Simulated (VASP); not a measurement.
Runs of VASP 6.6.1 on Ni. The structure is that of space group Fm-3m (No. 225), or close to it. The cells are those of the table. 

| cell | gap on the mesh (eV) | pressure (GPa) |
| --- | --- | --- |
| a = 2.449 Å, angles 60.0°, 1 atom | none | (a) |
| a = 2.483 Å, angles 60.0°, 1 atom | none | (b) |
| a = 2.499 Å, angles 60.0°, 1 atom | none | -3.8 |
| a = 2.466 Å, angles 60.0°, 1 atom | none | 4.3 |
| a = 2.480 Å, angles 60.0°, 1 atom | none | 0.8 |

Alike in all rows: task single point; level PBE; potentials or basis VASP PAW PBE potentials, release 64 (Ni); no spin polarisation; k mesh 22 × 22 × 22; cutoff (eV) 520; smearing gaussian 0.05 eV.

Problem. Fill in the values left out.

Solution. (a) 9.1; (b) 0.2.

Caveats: the run has no spin polarisation; the cell stands under pressure (at least some runs); the cell stands under tension (at least some runs).

A gap of «none» marks levels without a gap at the run's occupations.

Timing: 5 timed runs behind this (PBE single point) took 30 to 63 s of wall time each (median 45 s), on one MPI rank of Intel Xeon 8259CL. Launch command: `mpirun -np 1 vasp_std > vasp.out`. The hosts were shared with other jobs.
